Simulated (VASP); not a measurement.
# Si23O48 (a cell with a defect): single point with PBEsol

System: Si23O48 (a cell with a defect).

```
Si O
1.0
     8.38869    0.00000    0.00000
     0.00000    8.38869    0.00000
     0.00000    0.00000    8.03564
Si O
23 48
Direct
  0.99836 0.99849 0.99932
  0.99710 0.99724 0.32877
  0.99747 0.99760 0.67122
  0.00191 0.50091 0.99968
  0.99890 0.50040 0.33298
  0.99986 0.50092 0.66638
  0.50078 0.00204 0.99968
  0.50028 0.99904 0.33298
  0.50081 0.99998 0.66639
  0.50221 0.50233 0.99958
  0.45663 0.45679 0.45718
  0.24971 0.24984 0.16057
  0.23731 0.23743 0.50112
  0.25701 0.25714 0.82741
  0.26018 0.74085 0.16494
  0.24713 0.75547 0.50031
  0.26109 0.74048 0.83537
  0.74071 0.26030 0.16494
  0.75534 0.24726 0.50030
  0.74035 0.26121 0.83537
  0.74658 0.74670 0.17120
  0.74594 0.74606 0.50175
  0.74677 0.74689 0.83006
  0.15379 0.15391 0.99664
  0.15043 0.15055 0.32921
  0.14925 0.14936 0.66913
  0.14453 0.65798 0.00080
  0.14849 0.65616 0.33320
  0.14874 0.65663 0.66673
  0.65786 0.14464 0.00080
  0.65605 0.14858 0.33319
  0.65654 0.14882 0.66674
  0.65599 0.65610 0.00134
  0.66020 0.66029 0.33585
  0.66169 0.66178 0.66690
  0.34498 0.34512 0.99865
  0.34077 0.34089 0.34198
  0.34266 0.34283 0.64478
  0.34337 0.85799 0.00075
  0.34263 0.85458 0.33086
  0.34281 0.85510 0.66885
  0.85785 0.34351 0.00074
  0.85441 0.34278 0.33088
  0.85496 0.34295 0.66883
  0.84583 0.84597 0.00044
  0.85072 0.85085 0.33410
  0.85190 0.85204 0.66622
  0.10220 0.40447 0.16749
  0.09425 0.40031 0.49827
  0.10283 0.40550 0.83057
  0.09690 0.90347 0.16529
  0.09764 0.90641 0.49945
  0.09688 0.90276 0.83463
  0.59885 0.39765 0.16001
  0.62236 0.39353 0.50278
  0.60167 0.39758 0.84772
  0.59434 0.90399 0.16677
  0.59608 0.90629 0.49996
  0.59454 0.90461 0.83377
  0.40435 0.10233 0.16748
  0.40021 0.09439 0.49828
  0.40538 0.10297 0.83057
  0.39754 0.59898 0.16001
  0.39353 0.62260 0.50275
  0.39748 0.60180 0.84772
  0.90336 0.09705 0.16529
  0.90630 0.09779 0.49945
  0.90266 0.09701 0.83463
  0.90388 0.59448 0.16677
  0.90618 0.59622 0.49996
  0.90450 0.59468 0.83377
```

| Property | Result |
| --- | --- |
| Program | VASP 6.6.1 |
| Task | single point |
| Functional | PBEsol |
| Potentials or basis | VASP PAW PBE potentials, release 64 (Si, O) |
| Cutoff | 520 eV |
| k mesh | 1 × 1 × 1 |
| Occupations | fermi-dirac, width 0.05 eV |
| Spin | no spin polarisation |
| Dipole correction | no |
| Charge | -4 |
| Further INCAR settings | LREAL = Auto; ALGO = Normal; EDIFF = 1e-06; NBANDS = 231; NELECT = 384.0 |

```
Largest force : 0.139 eV/Å
```

Forces on the atoms (eV/Å):
```
Si   0.010  0.008 -0.002
Si   0.017  0.014  0.035
Si   0.022  0.020 -0.029
Si   0.005 -0.001  0.001
Si  -0.001  0.003 -0.010
Si  -0.004  0.005  0.005
Si  -0.001  0.003  0.002
Si   0.002 -0.004 -0.011
Si   0.003 -0.003  0.003
Si  -0.001 -0.001 -0.003
Si  -0.007 -0.006  0.025
Si   0.033  0.032  0.062
Si  -0.017 -0.018 -0.044
Si   0.027  0.027 -0.013
Si  -0.075  0.082  0.013
Si  -0.001  0.027  0.003
Si  -0.081  0.086 -0.016
Si   0.084 -0.076  0.013
Si   0.026 -0.005  0.006
Si   0.087 -0.082 -0.018
Si  -0.008 -0.007 -0.050
Si  -0.007 -0.006 -0.005
Si  -0.011 -0.012  0.057
O   -0.017 -0.017 -0.009
O   -0.007 -0.007  0.009
O   -0.029 -0.029  0.003
O   -0.018 -0.012  0.001
O   -0.002 -0.005  0.000
O   -0.006 -0.008  0.002
O   -0.012 -0.018  0.001
O   -0.005 -0.001  0.000
O   -0.007 -0.004  0.003
O    0.010  0.010 -0.001
O    0.000 -0.001  0.001
O    0.010  0.011  0.002
O   -0.007 -0.007 -0.003
O   -0.040 -0.037 -0.041
O   -0.020 -0.020  0.013
O    0.008  0.011 -0.003
O   -0.005  0.013 -0.008
O   -0.006  0.006  0.006
O    0.011  0.008 -0.001
O    0.015 -0.004 -0.012
O    0.006 -0.007  0.008
O    0.000 -0.002 -0.005
O   -0.003 -0.001  0.003
O    0.006  0.005 -0.004
O    0.005 -0.006  0.008
O   -0.014 -0.018 -0.001
O    0.020 -0.006 -0.005
O    0.021 -0.022  0.000
O    0.003  0.007 -0.003
O    0.019 -0.027  0.002
O   -0.046  0.026  0.005
O    0.112 -0.076 -0.033
O   -0.036  0.026  0.031
O    0.012 -0.006  0.003
O    0.029 -0.006  0.001
O    0.018 -0.005 -0.002
O   -0.007  0.008  0.009
O   -0.020 -0.014  0.000
O   -0.004  0.020 -0.005
O    0.024 -0.043  0.005
O   -0.081  0.107 -0.033
O    0.023 -0.034  0.031
O   -0.024  0.021  0.000
O    0.007  0.001 -0.004
O   -0.029  0.022  0.002
O   -0.004  0.012  0.003
O   -0.005  0.027  0.001
O   -0.004  0.018 -0.003
```

Levels at points of the mesh, in eV from the Fermi level:
```tsv
k point	band 188	band 189	band 190	band 191	band 192	band 193	band 194	band 195	band 196	band 197
(0.00, 0.00, 0.00)	-1.88	-1.73	-1.64	-1.37	-1.24	3.46	4.44	4.77	5.01	5.50
```

It took 4.7 min on 1 thread of Intel(R) Xeon(R) Platinum 8259CL CPU @ 2.50GHz (Skylake/Cascade Lake), on a shared host, peak memory 0.51 GiB.

Caveat: the k points lie up to 0.78 Å⁻¹ apart; the cell carries a net charge on a neutralising background, which shifts energy and pressure; the cell is charged against a uniform background, so pressure and absolute levels hang on convention; the PAW data sets were made with another functional, which shifts forces and pressure a little.
